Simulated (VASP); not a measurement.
A run of VASP 6.6.1 is set up as follows.

The input INCAR:

```
  PREC = Accurate
  ENCUT = 520
  EDIFF = 1E-7
  ISMEAR = 0
  SIGMA = 0.15
  LREAL = False
  LASPH = True
  NELM = 60
  ALGO = Fast
  ISIF = 2
  LWAVE = False
  LCHARG = False
  GGA = PE
  NBANDS = 21
```

File KPOINTS:

```
regular mesh
0
Gamma
  24 24 14
```

File POSCAR:

```
Ru
1.0
    2.7200250909      0.0000000000      0.0000000000
   -1.3600125454      2.3556108276      0.0000000000
    0.0000000000      0.0000000000      4.2967694965
Ru
2
Direct
    0.3333333333      0.6666666667      0.2907282728
    0.6666666667      0.3333333333      0.7092717272
```

Potentials or basis: VASP PAW PBE potentials, release 64 (Ru_pv).

Command:

```sh
$ cat potpaw_PBE.64/Ru_pv/POTCAR > POTCAR
$ mpirun -np 1 vasp_std > vasp.out
```

(1) Estimate the largest force.

(2) Estimate the pressure.

(3) What does it give for the band gap on the k mesh?

## Answers

(1) 5.625 eV/Å.

(2) 22.7 GPa.

(3) zero (bands 14 and 15 overlap by 2.42 eV).

Caveat: the cell differs from its parent crystal (atoms displaced along a vibrational mode); the stress differs along the axes, from 13 to 42 GPa; forces of over 1 eV/Å act on the atoms, so gaps and moduli don't describe the material at rest.

Timing: the PBE single point behind this (2 atoms in its input) needed 6.8 min of wall time on one MPI rank of virtual AMD Turin. The host was shared, so the time is rough.
